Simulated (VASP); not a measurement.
# InGaSbP (an interface model) in VASP: a series of runs

Runs on InGaSbP (an interface model). Level: PBE. Tasks: single point.

Program: VASP 6.6.1. These are calculated values, not measurements. Logs are shortened: lines on timing, memory, paths and dates and some standing lists are left out, and cuts for length are marked.

## Step 1: The cell of the first run

The cell holds layers of an interface, 8 atoms: a = 4.394 Å, b = 6.214 Å, c = 8.478 Å, α = 90.00°, β = 90.00°, γ = 90.00°.

## Step 2: Single point, PBE

Contents of INCAR:

```
PREC = Accurate ; ENCUT = 400
EDIFF = 1E-6 ; ISMEAR = 0
SIGMA = 0.03 ; LREAL = F
LASPH = T ; NELM = 120
ALGO = Normal ; ISIF = 2
LWAVE = F ; LCHARG = F
GGA = PE ; NBANDS = 46
GGA_COMPAT = F
```

Contents of KPOINTS:

```
Automatic mesh
0
Gamma
  6 4 4
```

Contents of POSCAR:

```
InGaSbP
1.0
    4.3941958060      0.0000000000      0.0000000000
    0.0000000000      6.2143313058      0.0000000000
    0.0000000000      0.0000000000      8.4784840319
Ga Sb In P
2 2 2 2
Direct
    0.0000000000     -0.0246005298     -0.0096015926
    0.5000000000      0.4753994702      0.2680278166
    0.5000000000      0.2298431110      0.0060335377
    0.0000000000      0.7298431110      0.2523926862
    0.0000000000      0.0284475649      0.5122844005
    0.5000000000      0.5284475649      0.7461418235
    0.5000000000      0.2663098539      0.5053248637
    0.0000000000      0.7663098539      0.7531013603
```

Potentials or basis: VASP PAW PBE potentials, release 64 (Ga_d, Sb, In_d, P).

Started as:

```console
cat potpaw_PBE.64/Ga_d/POTCAR potpaw_PBE.64/Sb/POTCAR potpaw_PBE.64/In_d/POTCAR potpaw_PBE.64/P/POTCAR > POTCAR
mpirun -np 1 vasp_std > vasp.out
```

OUTCAR:

```text
PREC = Accurate
   ENCUT = 400
   EDIFF = 1E-6
   ISMEAR = 0
   LREAL = F
   LASPH = T
   NELM = 120
   ISIF = 2
   GGA = PE

 ion  position               nearest neighbor table
   1  0.000  0.975  0.990-   8 2.40   4 2.69   3 2.71   3 2.71
   2  0.500  0.475  0.268-   7 2.40   3 2.69   4 2.71   4 2.71
   3  0.500  0.230  0.006-   2 2.69   1 2.71   1 2.71   6 2.88
   4  0.000  0.730  0.252-   1 2.69   2 2.71   2 2.71   5 2.88
   5  0.000  0.028  0.512-   8 2.61   7 2.65   7 2.65   4 2.88
   6  0.500  0.528  0.746-   7 2.61   8 2.65   8 2.65   3 2.88
   7  0.500  0.266  0.505-   2 2.40   6 2.61   5 2.65   5 2.65
   8  0.000  0.766  0.753-   1 2.40   5 2.61   6 2.65   6 2.65

  LATTYP: Found a simple orthorhombic cell.
 ALAT       =     4.3941958060
 B/A-ratio  =     1.4142135627
 C/A-ratio  =     1.9294734250

  Lattice vectors:

 A1 = (   4.3941958060,   0.0000000000,   0.0000000000)
 A2 = (   0.0000000000,   6.2143313058,   0.0000000000)
 A3 = (   0.0000000000,   0.0000000000,   8.4784840319)

Analysis of symmetry for initial positions (statically):
=====================================================================
 Subroutine PRICEL returns:
 Original cell was already a primitive cell.

 Routine SETGRP: Setting up the symmetry group for a
 simple orthorhombic supercell.

 Subroutine GETGRP returns: Found  4 space group operations
 (whereof  2 operations were pure point group operations)
 out of a pool of  8 trial point group operations.

The static configuration has the point symmetry C_1h.
 The point group associated with its full space group is C_2v.

Analysis of symmetry for dynamics (positions and initial velocities):
=====================================================================
 Subroutine PRICEL returns:
 Original cell was already a primitive cell.

 Routine SETGRP: Setting up the symmetry group for a
 simple orthorhombic supercell.

 Subroutine GETGRP returns: Found  4 space group operations
 (whereof  2 operations were pure point group operations)
 out of a pool of  8 trial point group operations.

The dynamic configuration has the point symmetry C_1h.
 The point group associated with its full space group is C_2v.

 Subroutine INISYM returns: Found  4 space group operations
 (whereof  2 operations are pure point group operations),
 and found     1 'primitive' translations

----------------------------------------------------------------------------------------

                                     Primitive cell

  volume of cell :     231.5219

  direct lattice vectors                    reciprocal lattice vectors
     4.394195806  0.000000000  0.000000000     0.227572927  0.000000000  0.000000000
     0.000000000  6.214331306  0.000000000     0.000000000  0.160918360  0.000000000
     0.000000000  0.000000000  8.478484032     0.000000000  0.000000000  0.117945613

  length of vectors
     4.394195806  6.214331306  8.478484032     0.227572927  0.160918360  0.117945613

  position of ions in fractional coordinates (direct lattice)
     0.000000000  0.975399470  0.990398407
     0.500000000  0.475399470  0.268027817
     0.500000000  0.229843111  0.006033538
     0.000000000  0.729843111  0.252392686
     0.000000000  0.028447565  0.512284401
     0.500000000  0.528447565  0.746141823
     0.500000000  0.266309854  0.505324864
     0.000000000  0.766309854  0.753101360

  ion indices of the primitive-cell ions
   primitive index   ion index
                 1           1
                 2           2
                 3           3
                 4           4
                 5           5
                 6           6
                 7           7
                 8           8

----------------------------------------------------------------------------------------

 KPOINTS: Automatic mesh

Automatic generation of k-mesh.
 Grid dimensions read from file:
 generate k-points for:    6    4    4

 Generating k-lattice:

  Cartesian coordinates                     Fractional coordinates (reciprocal lattice)
     0.037928821  0.000000000  0.000000000     0.166666667  0.000000000  0.000000000
     0.000000000  0.040229590  0.000000000     0.000000000  0.250000000  0.000000000
     0.000000000  0.000000000  0.029486403     0.000000000  0.000000000  0.250000000

  Length of vectors
     0.037928821  0.040229590  0.029486403

  Shift w.r.t. Gamma in fractional coordinates (k-lattice)
     0.000000000  0.000000000  0.000000000

 Subroutine IBZKPT returns following result:
 ===========================================

 Found     36 irreducible k-points:

 Following reciprocal coordinates:
            Coordinates               Weight
  0.000000  0.000000  0.000000      1.000000
  0.166667  0.000000  0.000000      2.000000
  0.333333  0.000000  0.000000      2.000000
  0.500000  0.000000  0.000000      1.000000
  0.000000  0.250000  0.000000      2.000000
  0.166667  0.250000  0.000000      4.000000
[... 16 lines left out ...]
  0.333333  0.500000  0.250000      4.000000
  0.500000  0.500000  0.250000      2.000000
 [... further k-points ...]
   k-points           NKPTS =     36   k-points in BZ     NKDIM =     36   number of bands    NBANDS=     46
   number of dos      NEDOS =    301   number of ions     NIONS =      8
   total plane-waves  NPLWV =  70560
   dimension x,y,z NGX =    30 NGY =   42 NGZ =   56
   dimension x,y,z NGXF=    60 NGYF=   84 NGZF=  112
   ions per type =               2   2   2   2
   NGX,Y,Z   is equivalent  to a cutoff of  11.35, 11.24, 10.98 a.u.
   NGXF,Y,Z  is equivalent  to a cutoff of  22.70, 22.47, 21.96 a.u.
 SYSTEM =  unknown system
   PREC   = accura    normal or accurate (medium, high low for compatibility)
   ISTART =      0    job   : 0-new  1-cont  2-samecut
   ICHARG =      2    charge: 1-file 2-atom 10-const
   ISPIN  =      1    spin polarized calculation?
   LNONCOLLINEAR =      F non collinear calculations
   LSORBIT =      F    spin-orbit coupling
   LASPH  =      T    aspherical Exc in radial PAW
   ENCUT  =  400.0 eV  29.40 Ry    5.42 a.u.   7.17 10.13 13.83*2*pi/ulx,y,z
   NELM   =    120;   NELMIN=  2; NELMDL= -5     # of ELM steps
   EDIFF  = 0.1E-05   stopping-criterion for ELM
   LREAL  =      F    real-space projection
   EDIFFG = 0.1E-04   stopping-criterion for IOM
   NSW    =      0    number of steps for IOM
   IBRION =     -1    ionic relax: 0-MD 1-quasi-New 2-CG
   NFREE  =      0    steps in history (QN), initial steepest desc. (CG)
   ISIF   =      2    stress and relaxation
   ISYM   =      2    0-nonsym 1-usesym 2-fastsym
   POTIM  = 0.5000    time-step for ionic-motion
   TEBEG  =    0.0;   TEEND  =   0.0 temperature during run
   PSTRESS=    0.0 pullay stress
   NELECT =      72.0000    total number of electrons
   NUPDOWN=      -1.0000    fix difference up-down
   EMIN   =  10.00;   EMAX   =-10.00  energy-range for DOS
   EFERMI =   0.00;   METHOD = LEGACY
   ISMEAR =     0;   SIGMA  =   0.03  broadening in eV -4-tet -1-fermi 0-gaus
   EFERMI_NEDOS =   21; number of points for ismear=-14 and -15
   IALGO  =     38    algorithm
   IMIX   =      4    mixing-type and parameters
     AMIX     =   0.40;   BMIX     =  1.00
     AMIX_MAG =   1.60;   BMIX_MAG =  1.00
  volume/ion in A,a.u.               =      28.94       195.30
  Fermi-wavevector in a.u.,A,eV,Ry     =   1.109145  2.095980 16.737923  1.230203
  Thomas-Fermi vector in A             =   2.245681
   LORBIT       =      0    0 simple, 1 ext, 2 COOP (PROOUT), +10 PAW based schemes
   GGA     = PE    functional components
   LHFCALC =     F    Hartree Fock is set to
   AEXX    =    0.0000 exact exchange contribution
   IVDW    =     0    specifies the selected vdW correction
   LEPSILON=     F    determine dielectric tensor
   LRPA    =     F    only Hartree local field effects (RPA)
 non-spin polarized calculation
 Gauss-broadening in eV      SIGMA  =   0.03
  energy-cutoff  :      400.00
  volume of cell :      231.52
 maximum number of plane-waves:      4253
 NGX is ok and might be reduce to    30
   NGX = 15   NGY = 21   NGZ = 27

 number of electron      71.9999958 magnetization

 Free energy of the ion-electron system (eV)
  ---------------------------------------------------
  ext. energy  EPLUGINS =         0.00000000
  ---------------------------------------------------
  free energy    TOTEN  =       -31.52658248 eV

  energy without entropy =      -31.52607235  energy(sigma->0) =      -31.52632741

 E-fermi :   4.4129     XC(G=0):  -8.8697

 val. band max:        4.4100593091   @ k =   0.0000   0.0000   0.0000
 cond. band min:       4.8593458361   @ k =   0.0000   0.5000   0.0000
 fundamental gap:      0.4492865270
 Fermi energy:         4.4128512908

 k-point     1 :       0.0000    0.0000    0.0000
  band No.  band energies     occupation
      1     -10.3692      2.00000
      2     -10.3606      2.00000
      3     -10.3520      2.00000
      4     -10.3273      2.00000
      5     -10.3273      2.00000
      6     -10.3179      2.00000
[... 38 lines left out ...]
     45       8.9360      0.00000
     46       9.0002      0.00000

 k-point     2 :       0.1667    0.0000    0.0000
  band No.  band energies     occupation
      1     -10.3663      2.00000
      2     -10.3614      2.00000
      3     -10.3539      2.00000
      4     -10.3313      2.00000
      5     -10.3253      2.00000
      6     -10.3185      2.00000
[... 38 lines left out ...]
     45       8.0472      0.00000
     46       8.3848      0.00000

 k-point     3 :       0.3333    0.0000    0.0000
  band No.  band energies     occupation
      1     -10.3638      2.00000
      2     -10.3630      2.00000
      3     -10.3554      2.00000
      4     -10.3395      2.00000
      5     -10.3220      2.00000
      6     -10.3193      2.00000
[... 38 lines left out ...]
     45       8.8804      0.00000
     46       9.1224      0.00000

 k-point     4 :       0.5000    0.0000    0.0000
  band No.  band energies     occupation
      1     -10.3650      2.00000
      2     -10.3650      2.00000
      3     -10.3486      2.00000
      4     -10.3486      2.00000
      5     -10.3197      2.00000
      6     -10.3197      2.00000
[... 920 lines left out ...]
     45       8.7978      0.00000
     46       8.7978      0.00000

 k-point    23 :       0.3333    0.5000    0.2500
  band No.  band energies     occupation
      1     -10.3608      2.00000
      2     -10.3608      2.00000
      3     -10.3459      2.00000
      4     -10.3459      2.00000
      5     -10.3229      2.00000
      6     -10.3229      2.00000
[... 38 lines left out ...]
     45       9.0202      0.00000
     46       9.0205      0.00000

 k-point    24 :       0.5000    0.5000    0.2500
  band No.  band energies     occupation
      1     -10.3605      2.00000
      2     -10.3605      2.00000
      3     -10.3485      2.00000
      4     -10.3485      2.00000
      5     -10.3219      2.00000
      6     -10.3219      2.00000
[... 38 lines left out ...]
     45       8.7782      0.00000
     46       8.7782      0.00000

 [... further k-points ...]
[... 5 lines left out ...]
  --------------------------------------------------------------------------------------
  -------------------------------------------------------------------------------------
  Total       -3.5478117     -2.8168266     -0.1047127      0.0000000      0.0000000      0.0000000
  in kB      -24.5515619    -19.4930002     -0.7246328      0.0000000      0.0000000      0.0000000
  external PRESSURE =     -14.9230650 kB  Pullay stress =       0.0000000 kB

 VOLUME and BASIS-vectors are now :
 -----------------------------------------------------------------------------
  energy-cutoff  :      400.00
  volume of cell :      231.52
      direct lattice vectors                 reciprocal lattice vectors
     4.394195806  0.000000000  0.000000000     0.227572927  0.000000000  0.000000000
     0.000000000  6.214331306  0.000000000     0.000000000  0.160918360  0.000000000
     0.000000000  0.000000000  8.478484032     0.000000000  0.000000000  0.117945613

 POSITION                                       TOTAL-FORCE (eV/Angst)
 -----------------------------------------------------------------------------------
      0.00000      6.06146      8.39708         0.000000      0.005059     -0.018391
      2.19710      2.95429      2.27247         0.000000      0.005059      0.018391
      2.19710      1.42832      0.05116         0.000000     -0.010112     -0.012450
      0.00000      4.53549      2.13991         0.000000     -0.010112      0.012450
      0.00000      0.17678      4.34340         0.000000      0.001755     -0.003524
      2.19710      3.28395      6.32615         0.000000      0.001755      0.003524
      2.19710      1.65494      4.28439         0.000000      0.003298      0.002111
      0.00000      4.76210      6.38516         0.000000      0.003298     -0.002111
 -----------------------------------------------------------------------------------
    total drift:                                0.000000      0.001030      0.000140

  FREE ENERGIE OF THE ION-ELECTRON SYSTEM (eV)
  ---------------------------------------------------
  free  energy   TOTEN  =       -31.5265824807 eV

  energy  without entropy=      -31.5260723493  energy(sigma->0) =      -31.52632741
```

Wall time 8.7 min (1 thread of Intel Xeon 8259CL, shared host); peak memory 0.41 GiB.

Results:

```yaml
Free_energy: -31.5266 eV
Pressure: -1.5 GPa
Largest_force: 0.019 eV/Å
```

Forces on the atoms (eV/Å):
```
Ga   0.000  0.005 -0.018
Ga   0.000  0.005  0.018
Sb   0.000 -0.010 -0.012
Sb   0.000 -0.010  0.012
In   0.000  0.002 -0.004
In   0.000  0.002  0.004
P    0.000  0.003  0.002
P    0.000  0.003 -0.002
```

Stress tensor (GPa, compression positive):
```
-2.46  0.00  0.00
 0.00 -1.95  0.00
 0.00  0.00 -0.07
```

Caveat: spin-orbit coupling is left out, which moves the levels of the heavy elements.

## Step 3: Single point, PBE

This run uses another cell than the first one, of 29.02 Å³/atom.

Contents of INCAR:

```
SYSTEM = InGaSbP
ALGO = Normal
EDIFF = 1E-6
ENCUT = 400
GGA = PE
GGA_COMPAT = .False.
ISIF = 2
ISMEAR = 0
LASPH = .True.
LCHARG = .True.
LELF = .True.
LREAL = .False.
LVHAR = .True.
LWAVE = .False.
NBANDS = 46
NELM = 120
PREC = Accurate
SIGMA = 0.03
```

Contents of KPOINTS:

```
k-points
0
Gamma
  6 4 4
  0 0 0
```

Contents of POSCAR:

```
InGaSbP
1.0
    4.3941958060      0.0000000000      0.0000000000
    0.0000000000      6.2143313058      0.0000000000
    0.0000000000      0.0000000000      8.5016543552
Ga Sb In P
2 2 2 2
Direct
    0.0000000000      0.0000000000      0.0000000000
    0.5000000000      0.5000000000      0.2584262240
    0.5000000000      0.2500000000      0.0000000000
    0.0000000000      0.7500000000      0.2584262240
    0.0000000000      0.0000000000      0.5081599712
    0.5000000000      0.5000000000      0.7502662527
    0.5000000000      0.2500000000      0.5081599712
    0.0000000000      0.7500000000      0.7502662527
```

Potentials or basis: VASP PAW PBE potentials, release 64 (Ga_d, Sb, In_d, P).

Started as:

```console
cat potpaw_PBE.64/Ga_d/POTCAR potpaw_PBE.64/Sb/POTCAR potpaw_PBE.64/In_d/POTCAR potpaw_PBE.64/P/POTCAR > POTCAR
mpirun -np 1 vasp_std > vasp.out
```

Wall time 8.8 min (1 thread of Intel Xeon 8259CL, shared host); peak memory 0.41 GiB.

The run converged. Its results:

* Free energy: -30.8509 eV
* Pressure: -0.7 GPa
* Largest force: 1.916 eV/Å

Forces in eV/Å, atoms in the order of the input:
```
Ga   0.000 -0.664 -0.790
Ga   0.000 -0.664  0.790
Sb   0.000 -0.961  1.334
Sb   0.000 -0.961 -1.334
In   0.000  1.387  1.322
In   0.000  1.387 -1.322
P    0.000  0.239 -0.820
P    0.000  0.239  0.820
```

Stress tensor (GPa, compression positive):
```
-2.67  0.00  0.00
 0.00 -1.18  0.00
 0.00  0.00  1.89
```

Levels at points of the mesh, in eV from the Fermi level:
```
           k point  band 33  band 34  band 35  band 36  band 37  band 38  band 39  band 40
(0.00, 0.00, 0.00)    -1.03    -0.16    -0.05    -0.03     0.03     1.45     1.67     2.18
(0.50, 0.00, 0.00)    -2.25    -2.25    -0.90    -0.90     1.39     1.39     1.55     1.55
(0.00, 0.50, 0.00)    -1.05    -1.05    -0.98    -0.98     0.55     0.55     1.99     1.99
(0.50, 0.50, 0.00)    -0.99    -0.99    -0.86    -0.86     0.78     0.78     3.53     3.53
(0.00, 0.00, 0.50)    -1.15    -1.10    -0.37    -0.16     1.46     1.59     1.72     1.90
(0.50, 0.00, 0.50)    -2.10    -2.10    -2.00    -2.00     2.08     2.08     2.47     2.47
(0.00, 0.50, 0.50)    -1.30    -1.30    -1.18    -1.18     1.47     1.47     1.96     1.96
(0.50, 0.50, 0.50)    -1.61    -1.61    -1.52    -1.52     2.19     2.19     2.63     2.63
```

Caveat: spin-orbit coupling is left out, which moves the levels of the heavy elements.
